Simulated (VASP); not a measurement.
**Cs3HSe2O8: electric field gradients with r2SCAN**

Cs3HSe2O8:

```
CELL_PARAMETERS angstrom
5.56704 -3.26388 0.00000
5.56704 3.26388 0.00000
-3.24416 0.00000 8.04193
ATOMIC_POSITIONS crystal
Cs 0.99921 0.99921 0.99550
Cs 0.80261 0.80261 0.39237
Cs 0.19826 0.19826 0.61137
H 0.48051 0.48051 0.00250
Se 0.57269 0.57269 0.76833
Se 0.42895 0.42895 0.23803
O 0.60292 0.60292 0.97737
O 0.39003 0.39003 0.02044
O 0.30243 0.72672 0.30724
O 0.72672 0.30243 0.30724
O 0.69743 0.27458 0.68935
O 0.27458 0.69743 0.68935
O 0.71180 0.71180 0.73808
O 0.28687 0.28687 0.25782
```

```yaml
Program: VASP 6.6.1
Task: electric field gradients
Functional: r2SCAN
Potentials_or_basis: VASP PAW PBE potentials, release 64 (Cs_sv, H, Se, O)
Cutoff: 520 eV
k_mesh: 4 × 4 × 3
Occupations: fermi-dirac, width 0.02 eV
Spin: no spin polarisation
Dipole_correction: no
Further_INCAR_settings: ALGO = Normal; EDIFF = 1e-08; NBANDS = 57
```

```yaml
Pressure: -3.0 GPa
Largest_force: 0.785 eV/Å
Band_gap_on_the_k_mesh: 4.05 eV
Largest_electric_field_gradient_by_atom: Cs -53.2, +27.9, +45.4; H +11.4; Se +39.9, +100.9; O +173.4, +151.2, +187.6, +183.4, +185.6, +190.7 (each value once) V/Å²
```

Forces on the atoms (eV/Å):
```
Cs   0.014  0.000 -0.058
Cs   0.002  0.000  0.023
Cs  -0.004  0.000  0.020
H   -0.215  0.000 -0.013
Se  -0.246  0.000  0.015
Se  -0.068  0.000 -0.025
O    0.119  0.000 -0.680
O    0.254  0.000  0.537
O   -0.311 -0.615 -0.241
O   -0.311  0.615 -0.241
O    0.309  0.607  0.272
O    0.309 -0.607  0.272
O   -0.636  0.000  0.131
O    0.785  0.000 -0.012
```

Stress tensor (GPa, compression positive):
```
-3.17  0.00 -0.06
 0.00 -3.11  0.00
-0.06  0.00 -2.67
```

Levels at points of the mesh, in eV from the valence-band top:
```
           k point  band 42  band 43  band 44  band 45  band 46  band 47
(0.00, 0.00, 0.00)    -0.15    -0.05     0.00     4.05     5.02     6.73
(0.50, 0.00, 0.00)    -0.18    -0.11    -0.02     4.75     5.36     6.94
(0.50, 0.50, 0.00)    -0.18    -0.14    -0.04     4.85     5.53     6.71
```

Electric field gradients, principal values (V/Å²):
| atom | least | middle | greatest (by size) |
| --- | --- | --- | --- |
| 1 Cs | 0.167 | 52.988 | -53.155 |
| 2 Cs | -6.581 | -21.273 | 27.854 |
| 3 Cs | -17.730 | -27.624 | 45.355 |
| 4 H | -3.517 | -7.899 | 11.416 |
| 5 Se | -14.827 | -25.042 | 39.869 |
| 6 Se | -45.301 | -55.646 | 100.947 |
| 7 O | -64.397 | -109.021 | 173.419 |
| 8 O | -13.045 | -138.157 | 151.201 |
| 9 O | -92.406 | -95.190 | 187.596 |
| 10 O | -92.406 | -95.190 | 187.596 |
| 11 O | -87.872 | -95.526 | 183.397 |
| 12 O | -87.872 | -95.526 | 183.397 |
| 13 O | -91.638 | -93.918 | 185.555 |
| 14 O | -90.965 | -99.760 | 190.726 |

It took 10 min on 1 thread of Intel(R) Xeon(R) 6975P-C (Granite Rapids), on a shared host, peak memory 0.54 GiB.

Caveat: without QUAD_EFG the Cq values of the log hold for a quadrupole moment of 1 mb, not for the nuclei; the PAW data sets were made with another functional, which shifts forces and pressure a little; spin-orbit coupling is left out, which moves the levels of the heavy elements. A k mesh can miss the band edges.
